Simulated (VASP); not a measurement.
# Mn3Sn (P6_3/mmc) in VASP: single point with PBE

Aim: the single point of Mn3Sn with PBE.

Everything below comes from runs of VASP 6.6.1. Logs are shortened: lines on timing, memory, paths and dates and some standing lists are left out, and cuts for length are marked.

### 1 The cell of the first run

Symmetry: P6_3/mmc, No. 194, hexagonal system. Conventional cell: a = 5.670 Å, b = 5.670 Å, c = 4.530 Å, α = 90.00°, β = 90.00°, γ = 120.00°. Within 3.7 Å of Mn (site symmetry mm2) lie 4 Sn at 2.79 to 2.84 Å and 8 Mn at 2.80 to 2.84 Å. Within 3.7 Å of Sn (site symmetry -6m2) lie 12 Mn at 2.79 to 2.84 Å.

### 2 Single point, PBE, collinear spin, antiferromagnetic start

Input file INCAR:

```
SYSTEM = Mn3Sn
PREC = Accurate ; ENCUT = 520
EDIFF = 1E-6 ; ISMEAR = 0
SIGMA = 0.1 ; LREAL = .FALSE.
LASPH = .TRUE. ; NELM = 150
ALGO = Normal ; ISIF = 2
LWAVE = .FALSE. ; LCHARG = .FALSE.
ISPIN = 2 ; MAGMOM = -4 4 -4 4 4 -4 0 0
LORBIT = 11 ; LMAXMIX = 4
GGA = PE ; NBANDS = 67
KPAR = 2
```

Input file KPOINTS:

```
regular mesh
0
G
  6 6 4
  0 0 0
```

Input file POSCAR:

```
Mn3Sn
1.0
    5.6699982800      0.0000000000      0.0000000000
   -2.8349991400      4.9103625500      0.0000000000
    0.0000000000      0.0000000000      4.5300002100
Mn Sn
6 2
Direct
    0.8329999900      0.6659999800      0.2500000000
    0.1670000100      0.8329999900      0.7500000000
    0.3340000200      0.1670000100      0.2500000000
    0.1670000100      0.3340000200      0.7500000000
    0.8329999900      0.1670000100      0.2500000000
    0.6659999800      0.8329999900      0.7500000000
    0.3333333300      0.6666666700      0.2500000000
    0.6666666700      0.3333333300      0.7500000000
```

Potentials or basis: VASP PAW PBE potentials, release 64 (Mn_pv, Sn_d).

Command:

```
cat potpaw_PBE.64/Mn_pv/POTCAR potpaw_PBE.64/Sn_d/POTCAR > POTCAR
mpirun -np 2 vasp_std > vasp.out
```

OUTCAR:

```text
SYSTEM = Mn3Sn
   PREC = Accurate
   ENCUT = 520
   EDIFF = 1E-6
   ISMEAR = 0
   LREAL = .FALSE.
   LASPH = .TRUE.
   NELM = 150
   ISIF = 2
   ISPIN = 2
   LORBIT = 11
   GGA = PE

 ion  position               nearest neighbor table
   1  0.833  0.666  0.250-   8 2.79   8 2.79   6 2.80   6 2.80   2 2.80   2 2.80   5 2.83   3 2.83
                             7 2.84   7 2.84   5 2.84   3 2.84
   2  0.167  0.833  0.750-   7 2.79   7 2.79   1 2.80   1 2.80   3 2.80   3 2.80   6 2.83   4 2.83
                             8 2.84   8 2.84   6 2.84   4 2.84
   3  0.334  0.167  0.250-   8 2.79   8 2.79   4 2.80   4 2.80   2 2.80   2 2.80   5 2.83   1 2.83
                             7 2.84   7 2.84   5 2.84   1 2.84
   4  0.167  0.334  0.750-   7 2.79   7 2.79   3 2.80   3 2.80   5 2.80   5 2.80   2 2.83   6 2.83
                             8 2.84   8 2.84   2 2.84   6 2.84
   5  0.833  0.167  0.250-   8 2.79   8 2.79   4 2.80   4 2.80   6 2.80   6 2.80   3 2.83   1 2.83
                             7 2.84   7 2.84   3 2.84   1 2.84
   6  0.666  0.833  0.750-   7 2.79   7 2.79   1 2.80   1 2.80   5 2.80   5 2.80   2 2.83   4 2.83
                             8 2.84   8 2.84   2 2.84   4 2.84
   7  0.333  0.667  0.250-   2 2.79   2 2.79   6 2.79   6 2.79   4 2.79   4 2.79   1 2.84   3 2.84
                             5 2.84   5 2.84   1 2.84   3 2.84
   8  0.667  0.333  0.750-   5 2.79   5 2.79   3 2.79   3 2.79   1 2.79   1 2.79   4 2.84   6 2.84
                             2 2.84   2 2.84   4 2.84   6 2.84

  LATTYP: Found a hexagonal cell.
 ALAT       =     5.6699982800
 C/A-ratio  =     0.7989420783

  Lattice vectors:

 A1 = (   5.6699982800,   0.0000000000,   0.0000000000)
 A2 = (  -2.8349991400,   4.9103625500,   0.0000000000)
 A3 = (   0.0000000000,   0.0000000000,   4.5300002100)

Analysis of symmetry for initial positions (statically):
=====================================================================
 Subroutine PRICEL returns:
 Original cell was already a primitive cell.

 Routine SETGRP: Setting up the symmetry group for a
 hexagonal supercell.

 Subroutine GETGRP returns: Found 24 space group operations
 (whereof 12 operations were pure point group operations)
 out of a pool of 24 trial point group operations.

The static configuration has the point symmetry D_3d.
 The point group associated with its full space group is D_6h.

Analysis of symmetry for dynamics (positions and initial velocities):
=====================================================================
 Subroutine PRICEL returns:
 Original cell was already a primitive cell.

 Routine SETGRP: Setting up the symmetry group for a
 hexagonal supercell.

 Subroutine GETGRP returns: Found 24 space group operations
 (whereof 12 operations were pure point group operations)
 out of a pool of 24 trial point group operations.

The dynamic configuration has the point symmetry D_3d.
 The point group associated with its full space group is D_6h.

Analysis of structural, dynamic, and magnetic symmetry:
=====================================================================
 Subroutine PRICEL returns:
 Original cell was already a primitive cell.

 Routine SETGRP: Setting up the symmetry group for a
 hexagonal supercell.

 Subroutine GETGRP returns: Found  4 space group operations
 (whereof  2 operations were pure point group operations)
 out of a pool of 24 trial point group operations.

The overall configuration has the point symmetry C_2 .
 The point group associated with its full space group is C_2v.

 Subroutine INISYM returns: Found  4 space group operations
 (whereof  2 operations are pure point group operations),
 and found     1 'primitive' translations

----------------------------------------------------------------------------------------

                                     Primitive cell

  volume of cell :     126.1231

  direct lattice vectors                    reciprocal lattice vectors
     5.669998280  0.000000000  0.000000000     0.176366897  0.101825475  0.000000000
    -2.834999140  4.910362550  0.000000000     0.000000000  0.203650950  0.000000000
     0.000000000  0.000000000  4.530000210     0.000000000  0.000000000  0.220750542

  length of vectors
     5.669998280  5.669998280  4.530000210     0.203650950  0.203650950  0.220750542

  position of ions in fractional coordinates (direct lattice)
     0.832999990  0.665999980  0.250000000
     0.167000010  0.832999990  0.750000000
     0.334000020  0.167000010  0.250000000
[... 80 lines left out ...]
   ISTART =      0    job   : 0-new  1-cont  2-samecut
   ICHARG =      2    charge: 1-file 2-atom 10-const
   ISPIN  =      2    spin polarized calculation?
   LNONCOLLINEAR =      F non collinear calculations
   LSORBIT =      F    spin-orbit coupling
   LASPH  =      T    aspherical Exc in radial PAW
   ENCUT  =  520.0 eV  38.22 Ry    6.18 a.u.  10.54 10.54  8.42*2*pi/ulx,y,z
   NELM   =    150;   NELMIN=  2; NELMDL= -5     # of ELM steps
   EDIFF  = 0.1E-05   stopping-criterion for ELM
   LREAL  =      F    real-space projection
   EDIFFG = 0.1E-04   stopping-criterion for IOM
   NSW    =      0    number of steps for IOM
   IBRION =     -1    ionic relax: 0-MD 1-quasi-New 2-CG
   NFREE  =      0    steps in history (QN), initial steepest desc. (CG)
   ISIF   =      2    stress and relaxation
   ISYM   =      2    0-nonsym 1-usesym 2-fastsym
   POTIM  = 0.5000    time-step for ionic-motion
   TEBEG  =    0.0;   TEEND  =   0.0 temperature during run
   PSTRESS=    0.0 pullay stress
   NELECT =     106.0000    total number of electrons
   NUPDOWN=      -1.0000    fix difference up-down
   EMIN   =  10.00;   EMAX   =-10.00  energy-range for DOS
   EFERMI =   0.00;   METHOD = LEGACY
   ISMEAR =     0;   SIGMA  =   0.10  broadening in eV -4-tet -1-fermi 0-gaus
   EFERMI_NEDOS =   21; number of points for ismear=-14 and -15
   IALGO  =     38    algorithm
   IMIX   =      4    mixing-type and parameters
     AMIX     =   0.40;   BMIX     =  1.00
     AMIX_MAG =   1.60;   BMIX_MAG =  1.00
  volume/ion in A,a.u.               =      15.77       106.39
  Fermi-wavevector in a.u.,A,eV,Ry     =   1.544941  2.919515 32.474964  2.386843
  Thomas-Fermi vector in A             =   2.650390
   LORBIT       =     11    0 simple, 1 ext, 2 COOP (PROOUT), +10 PAW based schemes
   GGA     = PE    functional components
   LHFCALC =     F    Hartree Fock is set to
   AEXX    =    0.0000 exact exchange contribution
   IVDW    =     0    specifies the selected vdW correction
   LEPSILON=     F    determine dielectric tensor
   LRPA    =     F    only Hartree local field effects (RPA)
 spin polarized calculation
 Gauss-broadening in eV      SIGMA  =   0.10
  energy-cutoff  :      520.00
  volume of cell :      126.12
 maximum number of plane-waves:      3424
   NGX = 21   NGY = 21   NGZ = 17

 number of electron     106.0000000 magnetization       0.0000000

 number of electron     106.0000136 magnetization      -0.0000000

 Free energy of the ion-electron system (eV)
  ---------------------------------------------------
  ext. energy  EPLUGINS =         0.00000000
  ---------------------------------------------------
  free energy    TOTEN  =       -60.24779239 eV

  energy without entropy =      -60.19381461  energy(sigma->0) =      -60.22080350

 E-fermi :   9.0559     XC(G=0): -12.1350

 val. band max:        9.0502383081   @ k =   0.3333   0.0000   0.5000
 cond. band min:       9.0562287482   @ k =   0.3333   0.0000   0.2500
 fundamental gap:      0.0059904401
 Fermi energy:         9.0558812490

 spin component 1

 k-point     1 :       0.0000    0.0000    0.0000
  band No.  band energies     occupation
      1     -40.6762      1.00000
      2     -40.6422      1.00000
      3     -40.5896      1.00000
      4     -40.5447      1.00000
      5     -40.4905      1.00000
      6     -40.3585      1.00000
[... 1621 lines left out ...]
     64      11.0569      0.00000
     65      11.2846      0.00000

 [... further k-points ...]

 spin component 2

 k-point     1 :       0.0000    0.0000    0.0000
  band No.  band energies     occupation
      1     -40.6762      1.00000
      2     -40.6422      1.00000
      3     -40.5896      1.00000
      4     -40.5447      1.00000
      5     -40.4905      1.00000
      6     -40.3585      1.00000
[... 1621 lines left out ...]
     64      11.0684      0.00000
     65      11.3331      0.00000

 [... further k-points ...]

 [bands above 65 left out]

------------------------ aborting loop because EDIFF is reached ----------------------------------------

  FORCE on cell =-STRESS in cart. coord.  units (eV):
  Direction    XX          YY          ZZ          XY          YZ          ZX
  --------------------------------------------------------------------------------------
  -------------------------------------------------------------------------------------
  Total       -3.9744047     -5.5210782     -2.6772827      0.0000000      0.0000000      0.0000000
  in kB      -50.4879760    -70.1358023    -34.0102715      0.0000000      0.0000000      0.0000000
  external PRESSURE =     -51.5446832 kB  Pullay stress =       0.0000000 kB

 VOLUME and BASIS-vectors are now :
 -----------------------------------------------------------------------------
  energy-cutoff  :      520.00
  volume of cell :      126.12
      direct lattice vectors                 reciprocal lattice vectors
     5.669998280  0.000000000  0.000000000     0.176366897  0.101825475  0.000000000
    -2.834999140  4.910362550  0.000000000     0.000000000  0.203650950  0.000000000
     0.000000000  0.000000000  4.530000210     0.000000000  0.000000000  0.220750542

 POSITION                                       TOTAL-FORCE (eV/Angst)
 -----------------------------------------------------------------------------------
      2.83500      3.27030      1.13250         0.095667      0.588828      0.000000
     -1.41466      4.09033      3.39750        -0.587359      0.214112      0.000000
      1.42033      0.82003      1.13250        -0.587359     -0.214112     -0.000000
      0.00000      1.64006      3.39750         0.095667     -0.588828      0.000000
      4.24966      0.82003      1.13250         0.519851     -0.437702      0.000000
      1.41466      4.09033      3.39750         0.519851      0.437702     -0.000000
     -0.00000      3.27358      1.13250        -0.028159     -0.213778      0.000000
      2.83500      1.63679      3.39750        -0.028159      0.213778      0.000000
 -----------------------------------------------------------------------------------
    total drift:                               -0.000111     -0.000000      0.000000

  FREE ENERGIE OF THE ION-ELECTRON SYSTEM (eV)
  ---------------------------------------------------
  free  energy   TOTEN  =       -60.2477923859 eV

  energy  without entropy=      -60.1938146088  energy(sigma->0) =      -60.22080350

 total charge

# of ion       s       p       d       tot
------------------------------------------
    1        0.290   6.231   5.055  11.577
    2        0.297   6.240   5.016  11.553
    3        0.297   6.240   5.016  11.553
    4        0.290   6.231   5.055  11.577
    5        0.297   6.240   5.016  11.553
    6        0.297   6.240   5.016  11.553
    7        1.098   1.346  10.047  12.491
    8        1.098   1.346  10.047  12.491
--------------------------------------------------
tot          3.966  40.113  50.270  94.348

 magnetization (x)

# of ion       s       p       d       tot
------------------------------------------
    1       -0.017  -0.021  -2.809  -2.847
    2        0.044   0.039   2.987   3.070
    3       -0.044  -0.039  -2.987  -3.070
    4        0.017   0.021   2.809   2.847
    5        0.047   0.041   3.080   3.167
    6       -0.047  -0.041  -3.080  -3.167
    7       -0.004   0.002  -0.002  -0.004
    8        0.004  -0.002   0.002   0.004
--------------------------------------------------
tot          0.000   0.000   0.000   0.000
```

Wall time 3.3 min (2 MPI ranks of Intel Xeon 6975P-C (Granite Rapids), shared host); peak memory 0.58 GiB.

What came out:

```
Free energy                                           : -60.2478 eV
Pressure                                              : -5.2 GPa
Largest force                                         : 0.680 eV/Å
Band gap on the k mesh                                : zero (filled and empty bands overlap)
Net moment                                            : 0.00 μB per cell
Site moments                                          : Mn -2.85, +3.07, -3.07, +2.85, +3.17, -3.17; Sn -0.00, +0.00 μB
Valence electrons inside the program's atomic spheres : Mn 11.58, 11.55 (each value once); Sn 12.49
```

Forces in eV/Å, atoms in the order of the input:
```
Mn   0.096  0.589  0.000
Mn  -0.587  0.214  0.000
Mn  -0.587 -0.214  0.000
Mn   0.096 -0.589  0.000
Mn   0.520 -0.438  0.000
Mn   0.520  0.438  0.000
Sn  -0.028 -0.214  0.000
Sn  -0.028  0.214  0.000
```

Levels at points of the mesh, in eV from the Fermi level:
Spin up:
```tsv
k point	band 50	band 51	band 52	band 53	band 54	band 55	band 56	band 57
(0.00, 0.00, 0.00)	-1.01	-0.57	-0.47	0.06	0.21	0.55	0.73	0.99
(0.50, 0.00, 0.00)	-0.47	-0.28	-0.22	-0.18	0.36	0.37	0.60	0.63
(0.00, 0.50, 0.00)	-0.28	-0.20	-0.13	0.00	0.18	0.57	0.59	0.68
(0.00, 0.00, 0.50)	-1.33	-0.98	-0.71	-0.28	-0.27	0.07	0.23	0.43
(0.50, 0.00, 0.50)	-0.91	-0.28	-0.17	0.01	0.14	0.26	0.32	0.68
(0.00, 0.50, 0.50)	-0.95	-0.84	-0.05	-0.02	0.08	0.31	0.52	0.79
```
Spin down:
```
           k point  band 51  band 52  band 53  band 54  band 55  band 56
(0.00, 0.00, 0.00)    -0.57    -0.47     0.06     0.21     0.55     0.73
(0.50, 0.00, 0.00)    -0.60    -0.58    -0.12    -0.02     0.41     0.77
(0.00, 0.50, 0.00)    -0.20    -0.13     0.00     0.18     0.57     0.59
(0.00, 0.00, 0.50)    -0.98    -0.71    -0.28    -0.27     0.07     0.23
(0.50, 0.00, 0.50)    -0.99    -0.50    -0.35    -0.04     0.10     0.16
(0.00, 0.50, 0.50)    -0.84    -0.05    -0.02     0.08     0.31     0.52
```

Caveat: the cell stands under tension; the antiferromagnetic order is the one typed at the start, and another may lie lower; spin-orbit coupling is left out, which moves the levels of the heavy elements.
